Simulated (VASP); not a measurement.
# GaAs (Pmm2) in VASP: further runs

The runs below take GaAs through single point, with PBE.

Everything below comes from runs of VASP 6.6.1. Logs are shortened: lines on timing, memory, paths and dates and some standing lists are left out, and cuts for length are marked.

### 1 The cell of the first run

The typed cell holds 2 atoms: a = 2.699 Å, b = 5.613 Å, c = 2.744 Å, α = 90.00°, β = 90.00°, γ = 90.00°.

### 2 Single point, PBE (strain +0.0300 x Voigt [0, 1, 0, 0, 0, 0])

The input, INCAR:

```
SYSTEM = GaAs
ALGO = Normal
EDIFF = 1E-6
ENCUT = 520
GGA = PE
ISIF = 2
ISMEAR = 0
LASPH = .TRUE.
LCHARG = .TRUE.
LELF = .TRUE.
LREAL = .FALSE.
LVHAR = .TRUE.
LWAVE = .FALSE.
NBANDS = 16
NELM = 80
PREC = Accurate
SIGMA = 0.15
```

The input, KPOINTS:

```
k-points
0
G
  22 12 22
  0 0 0
```

The input, POSCAR:

```
GaAs
1.0
    2.6990449059      0.0000000000      0.0000000000
    0.0000000000      5.6128303058      0.0000000000
    0.0000000000      0.0000000000      2.7443774879
Ga As
1 1
Direct
    0.0000000000      0.5000000000      0.8247705927
    0.0000000000      0.0000000000      0.8252294073
```

Potentials or basis: VASP PAW PBE potentials, release 64 (Ga_d, As).

Command:

```console
$ cat potpaw_PBE.64/Ga_d/POTCAR potpaw_PBE.64/As/POTCAR > POTCAR
$ mpirun -np 1 vasp_std > vasp.out
```

OUTCAR:

```text
SYSTEM = GaAs
   EDIFF = 1E-6
   ENCUT = 520
   GGA = PE
   ISIF = 2
   ISMEAR = 0
   LASPH = .TRUE.
   LREAL = .FALSE.
   NELM = 80
   PREC = Accurate

 ion  position               nearest neighbor table
   1  0.000  0.500  0.825-   2 2.81   2 2.81
   2  0.000  0.000  0.825-   1 2.81   1 2.81

  LATTYP: Found a simple orthorhombic cell.
 ALAT       =     2.6990449059
 B/A-ratio  =     1.0167957865
 C/A-ratio  =     2.0795616603

  Lattice vectors:

 A1 = (  -2.6990449059,   0.0000000000,   0.0000000000)
 A2 = (   0.0000000000,   0.0000000000,   2.7443774879)
 A3 = (   0.0000000000,   5.6128303058,   0.0000000000)

Analysis of symmetry for initial positions (statically):
=====================================================================
 Subroutine PRICEL returns:
 Original cell was already a primitive cell.

 Routine SETGRP: Setting up the symmetry group for a
 simple orthorhombic supercell.

 Subroutine GETGRP returns: Found  4 space group operations
 (whereof  4 operations were pure point group operations)
 out of a pool of  8 trial point group operations.

The static configuration has the point symmetry C_2v.

Analysis of symmetry for dynamics (positions and initial velocities):
=====================================================================
 Subroutine PRICEL returns:
 Original cell was already a primitive cell.

 Routine SETGRP: Setting up the symmetry group for a
 simple orthorhombic supercell.

 Subroutine GETGRP returns: Found  4 space group operations
 (whereof  4 operations were pure point group operations)
 out of a pool of  8 trial point group operations.

The dynamic configuration has the point symmetry C_2v.

 Subroutine INISYM returns: Found  4 space group operations
 (whereof  4 operations are pure point group operations),
 and found     1 'primitive' translations

----------------------------------------------------------------------------------------

                                     Primitive cell

  volume of cell :      41.5753

  direct lattice vectors                    reciprocal lattice vectors
     2.699044906  0.000000000  0.000000000     0.370501431  0.000000000  0.000000000
     0.000000000  5.612830306  0.000000000     0.000000000  0.178163234  0.000000000
     0.000000000  0.000000000  2.744377488     0.000000000  0.000000000  0.364381359

[... 75 lines left out ...]
   ISTART =      0    job   : 0-new  1-cont  2-samecut
   ICHARG =      2    charge: 1-file 2-atom 10-const
   ISPIN  =      1    spin polarized calculation?
   LNONCOLLINEAR =      F non collinear calculations
   LSORBIT =      F    spin-orbit coupling
   LASPH  =      T    aspherical Exc in radial PAW
   ENCUT  =  520.0 eV  38.22 Ry    6.18 a.u.   5.02 10.44  5.10*2*pi/ulx,y,z
   NELM   =     80;   NELMIN=  2; NELMDL= -5     # of ELM steps
   EDIFF  = 0.1E-05   stopping-criterion for ELM
   LREAL  =      F    real-space projection
   EDIFFG = 0.1E-04   stopping-criterion for IOM
   NSW    =      0    number of steps for IOM
   IBRION =     -1    ionic relax: 0-MD 1-quasi-New 2-CG
   NFREE  =      0    steps in history (QN), initial steepest desc. (CG)
   ISIF   =      2    stress and relaxation
   ISYM   =      2    0-nonsym 1-usesym 2-fastsym
   POTIM  = 0.5000    time-step for ionic-motion
   TEBEG  =    0.0;   TEEND  =   0.0 temperature during run
   PSTRESS=    0.0 pullay stress
   NELECT =      18.0000    total number of electrons
   NUPDOWN=      -1.0000    fix difference up-down
   EMIN   =  10.00;   EMAX   =-10.00  energy-range for DOS
   EFERMI =   0.00;   METHOD = LEGACY
   ISMEAR =     0;   SIGMA  =   0.15  broadening in eV -4-tet -1-fermi 0-gaus
   EFERMI_NEDOS =   21; number of points for ismear=-14 and -15
   IALGO  =     38    algorithm
   IMIX   =      4    mixing-type and parameters
     AMIX     =   0.40;   BMIX     =  1.00
     AMIX_MAG =   1.60;   BMIX_MAG =  1.00
  volume/ion in A,a.u.               =      20.79       140.28
  Fermi-wavevector in a.u.,A,eV,Ry     =   1.238474  2.340377 20.868873  1.533819
  Thomas-Fermi vector in A             =   2.372998
   LORBIT       =      0    0 simple, 1 ext, 2 COOP (PROOUT), +10 PAW based schemes
   GGA     = PE    functional components
   LHFCALC =     F    Hartree Fock is set to
   AEXX    =    0.0000 exact exchange contribution
   IVDW    =     0    specifies the selected vdW correction
   LEPSILON=     F    determine dielectric tensor
   LRPA    =     F    only Hartree local field effects (RPA)
 non-spin polarized calculation
 Gauss-broadening in eV      SIGMA  =   0.15
  energy-cutoff  :      520.00
  volume of cell :       41.58
 maximum number of plane-waves:      1138
   NGX = 11   NGY = 21   NGZ = 11

 number of electron      18.0000012 magnetization

 Free energy of the ion-electron system (eV)
  ---------------------------------------------------
  ext. energy  EPLUGINS =         0.00000000
  ---------------------------------------------------
  free energy    TOTEN  =        -7.43569872 eV

  energy without entropy =       -7.42598160  energy(sigma->0) =       -7.43084016

 E-fermi :   4.8497     XC(G=0): -10.3316

 val. band max:        4.8462738647   @ k =   0.0455   0.3333   0.4091
 cond. band min:       4.8526214044   @ k =   0.2273   0.2500   0.2273
 fundamental gap:      0.0063475398
 Fermi energy:         4.8496714242

 k-point     1 :       0.0000    0.0000    0.0000
  band No.  band energies     occupation
      1     -10.2620      2.00000
      2     -10.1377      2.00000
      3      -9.8435      2.00000
      4      -9.8284      2.00000
      5      -9.7653      2.00000
      6      -8.6247      2.00000
[... 433 lines left out ...]
      3      -9.9116      2.00000
      4      -9.8261      2.00000
      5      -9.8118      2.00000
      6      -5.2915      2.00000
[... 8 lines left out ...]
     15      18.4362      0.00000
     16      18.7229      0.00000

 [... further k-points ...]
[... 5 lines left out ...]
  --------------------------------------------------------------------------------------
  -------------------------------------------------------------------------------------
  Total        0.2112599     -0.9301979     -0.3726722      0.0000000      0.0000000      0.0000000
  in kB        8.1412619    -35.8467740    -14.3615643      0.0000000      0.0000000      0.0000000
  external PRESSURE =     -14.0223588 kB  Pullay stress =       0.0000000 kB

 VOLUME and BASIS-vectors are now :
 -----------------------------------------------------------------------------
  energy-cutoff  :      520.00
  volume of cell :       41.58
      direct lattice vectors                 reciprocal lattice vectors
     2.699044906  0.000000000  0.000000000     0.370501431  0.000000000  0.000000000
     0.000000000  5.612830306  0.000000000     0.000000000  0.178163234  0.000000000
     0.000000000  0.000000000  2.744377488     0.000000000  0.000000000  0.364381359

 POSITION                                       TOTAL-FORCE (eV/Angst)
 -----------------------------------------------------------------------------------
      0.00000      2.80642      2.26348         0.000000      0.000000      0.000227
      0.00000      0.00000      2.26474         0.000000      0.000000     -0.000227
 -----------------------------------------------------------------------------------
    total drift:                                0.000000      0.000000      0.000009

  FREE ENERGIE OF THE ION-ELECTRON SYSTEM (eV)
  ---------------------------------------------------
  free  energy   TOTEN  =        -7.4356987191 eV

  energy  without entropy=       -7.4259816030  energy(sigma->0) =       -7.43084016
```

OSZICAR:

```text
N       E                     dE             d eps       ncg     rms          rms(c)
DAV:   1     0.809664402197E+02    0.80966E+02   -0.85680E+03 32408   0.161E+03
DAV:   2    -0.144050312001E+01   -0.82407E+02   -0.79124E+02 37256   0.322E+02
DAV:   3    -0.736687469310E+01   -0.59264E+01   -0.58904E+01 39576   0.634E+01
DAV:   4    -0.744652364353E+01   -0.79649E-01   -0.79634E-01 38808   0.804E+00
DAV:   5    -0.744754206163E+01   -0.10184E-02   -0.10184E-02 40912   0.854E-01    0.207E+00
DAV:   6    -0.743545816410E+01    0.12084E-01   -0.36391E-02 42944   0.327E+00    0.120E+00
DAV:   7    -0.743544290633E+01    0.15258E-04   -0.10929E-02 43600   0.115E+00    0.223E-01
DAV:   8    -0.743563597349E+01   -0.19307E-03   -0.85151E-04 39360   0.284E-01    0.548E-02
DAV:   9    -0.743568098376E+01   -0.45010E-04   -0.17524E-04 42984   0.176E-01    0.255E-02
DAV:  10    -0.743569894656E+01   -0.17963E-04   -0.22541E-05 38296   0.338E-02    0.574E-03
DAV:  11    -0.743569871908E+01    0.22748E-06   -0.86862E-07 32792   0.100E-02
   1 F= -.74356987E+01 E0= -.74308402E+01  d E =-.971712E-02
```

It took 5.3 min on 1 thread of Intel Xeon Platinum 8488C (Sapphire Rapids), shared host; peak memory 0.73 GiB.

Results:

* Free energy: -7.4357 eV
* Pressure: -1.4 GPa
* Band gap on the k mesh: zero (band 9 reaches 9.76 eV, above the bottom of band 10 at 2.84 eV)

Caveat: the cell differs from its parent crystal (strain +0.0300 x Voigt [0, 1, 0, 0, 0, 0]).

### 3 Single point, PBE (strain +0.0400 x Voigt [0, 1, 0, 0, 0, 0])

The input, INCAR:

```
PREC = Accurate
ENCUT = 520
EDIFF = 1E-7
ISMEAR = 0
SIGMA = 0.15
LREAL = F
LASPH = T
NELM = 100
ALGO = Normal
ISIF = 2
LWAVE = F
LCHARG = F
GGA = PE
NBANDS = 16
```

The input, KPOINTS:

```
Automatic mesh
0
Gamma
  22 12 22
```

POSCAR, as its differences from that of step 2:

```diff
@@ -3,3 +3,3 @@
     2.6990449059      0.0000000000      0.0000000000
-    0.0000000000      5.6128303058      0.0000000000
+    0.0000000000      5.6673238040      0.0000000000
     0.0000000000      0.0000000000      2.7443774879
```

Potentials or basis: VASP PAW PBE potentials, release 64 (Ga_d, As).

Command:

```console
$ cat potpaw_PBE.64/Ga_d/POTCAR potpaw_PBE.64/As/POTCAR > POTCAR
$ mpirun -np 1 vasp_std > vasp.out
```

OUTCAR:

```text
PREC = Accurate
   ENCUT = 520
   EDIFF = 1E-7
   ISMEAR = 0
   LREAL = F
   LASPH = T
   NELM = 100
   ISIF = 2
   GGA = PE

 ion  position               nearest neighbor table
   1  0.000  0.500  0.825-   2 2.83   2 2.83
   2  0.000  0.000  0.825-   1 2.83   1 2.83

  LATTYP: Found a simple orthorhombic cell.
 ALAT       =     2.6990449059
 B/A-ratio  =     1.0167957865
 C/A-ratio  =     2.0997515794

  Lattice vectors:

 A1 = (  -2.6990449059,   0.0000000000,   0.0000000000)
 A2 = (   0.0000000000,   0.0000000000,   2.7443774879)
[... 624 lines left out ...]
      3     -10.0001      2.00000
      4      -9.9161      2.00000
      5      -9.8972      2.00000
      6      -5.3434      2.00000
[... 8 lines left out ...]
     15      18.1362      0.00000
     16      18.6249      0.00000

 [... further k-points ...]
[... 5 lines left out ...]
  --------------------------------------------------------------------------------------
  -------------------------------------------------------------------------------------
  Total        0.1543572     -1.1820876     -0.3943368      0.0000000      0.0000000      0.0000000
  in kB        5.8912225    -45.1157581    -15.0503265      0.0000000      0.0000000      0.0000000
  external PRESSURE =     -18.0916207 kB  Pullay stress =       0.0000000 kB

 VOLUME and BASIS-vectors are now :
 -----------------------------------------------------------------------------
  energy-cutoff  :      520.00
  volume of cell :       41.98
      direct lattice vectors                 reciprocal lattice vectors
     2.699044906  0.000000000  0.000000000     0.370501431  0.000000000  0.000000000
     0.000000000  5.667323804  0.000000000     0.000000000  0.176450126  0.000000000
     0.000000000  0.000000000  2.744377488     0.000000000  0.000000000  0.364381359

 POSITION                                       TOTAL-FORCE (eV/Angst)
 -----------------------------------------------------------------------------------
      0.00000      2.83366      2.26348         0.000000      0.000000      0.000252
      0.00000      0.00000      2.26474         0.000000      0.000000     -0.000252
 -----------------------------------------------------------------------------------
    total drift:                               -0.000000      0.000000      0.000028

  FREE ENERGIE OF THE ION-ELECTRON SYSTEM (eV)
  ---------------------------------------------------
  free  energy   TOTEN  =        -7.4255074755 eV

  energy  without entropy=       -7.4153246292  energy(sigma->0) =       -7.42041605
```

OSZICAR:

```text
N       E                     dE             d eps       ncg     rms          rms(c)
DAV:   1     0.810692708954E+02    0.81069E+02   -0.85784E+03 32320   0.161E+03
DAV:   2    -0.142796425226E+01   -0.82497E+02   -0.79173E+02 37200   0.320E+02
DAV:   3    -0.735677298866E+01   -0.59288E+01   -0.58956E+01 39992   0.635E+01
DAV:   4    -0.743596292528E+01   -0.79190E-01   -0.79178E-01 38856   0.802E+00
DAV:   5    -0.743696445726E+01   -0.10015E-02   -0.10015E-02 40720   0.845E-01    0.204E+00
DAV:   6    -0.742520824244E+01    0.11756E-01   -0.36060E-02 43048   0.321E+00    0.119E+00
DAV:   7    -0.742525593486E+01   -0.47692E-04   -0.10805E-02 44248   0.114E+00    0.225E-01
DAV:   8    -0.742544325154E+01   -0.18732E-03   -0.85925E-04 39112   0.275E-01    0.550E-02
DAV:   9    -0.742548850143E+01   -0.45250E-04   -0.18725E-04 43184   0.182E-01    0.258E-02
DAV:  10    -0.742550772283E+01   -0.19221E-04   -0.22988E-05 38032   0.339E-02    0.586E-03
DAV:  11    -0.742550748511E+01    0.23772E-06   -0.95976E-07 40824   0.101E-02    0.131E-03
DAV:  12    -0.742550747550E+01    0.96084E-08   -0.17611E-07 37472   0.252E-03
   1 F= -.74255075E+01 E0= -.74204161E+01  d E =-.101828E-01
```

stdout:

```text
POSCAR found type information on POSCAR GaAs
 POSCAR found :  2 types and       2 ions
 scaLAPACK will be used
 LDA part: xc-table for (Slater+PW92), standard interpolation
 POSCAR, INCAR and KPOINTS ok, starting setup
 FFT: planning ... GRIDC
 FFT: planning ... GRID_SOFT
 FFT: planning ... GRID
 WAVECAR not read
 entering main loop
```

It took 5.4 min on 1 thread of Intel Xeon Platinum 8488C (Sapphire Rapids), shared host; peak memory 0.73 GiB.

What came out:

| Item | Value |
| --- | --- |
| Free energy | -7.4255 eV |
| Pressure | -1.8 GPa |
| Band gap on the k mesh | zero (band 9 reaches 9.70 eV, above the bottom of band 10 at 2.72 eV) |

Levels at points of the mesh, in eV from the Fermi level:
| k point | band 6 | band 7 | band 8 | band 9 | band 10 | band 11 | band 12 | band 13 |
| --- | --- | --- | --- | --- | --- | --- | --- | --- |
| (0.00, 0.00, 0.00) | -13.44 | -8.07 | -5.27 | 4.91 | 5.48 | 5.49 | 9.42 | 9.56 |
| (0.50, 0.00, 0.00) | -10.11 | -5.77 | -3.61 | -2.22 | -1.97 | 3.51 | 7.24 | 8.56 |
| (0.00, 0.50, 0.00) | -13.31 | -9.34 | -1.44 | -0.03 | 5.02 | 5.59 | 9.69 | 9.78 |
| (0.50, 0.50, 0.00) | -10.05 | -5.49 | -5.13 | -2.84 | 1.73 | 3.59 | 6.96 | 7.32 |
| (0.00, 0.00, 0.50) | -10.38 | -5.73 | -3.89 | -2.42 | -1.98 | 3.44 | 7.61 | 8.35 |
| (0.50, 0.00, 0.50) | -6.89 | -3.23 | -2.96 | 0.37 | 1.11 | 1.13 | 1.35 | 3.47 |
| (0.00, 0.50, 0.50) | -10.31 | -5.44 | -5.39 | -2.88 | 1.51 | 3.36 | 6.92 | 7.58 |
| (0.50, 0.50, 0.50) | -6.86 | -3.04 | -2.77 | -1.26 | 0.44 | 0.64 | 3.97 | 5.13 |

Caveat: the cell differs from its parent crystal (strain +0.0400 x Voigt [0, 1, 0, 0, 0, 0]).
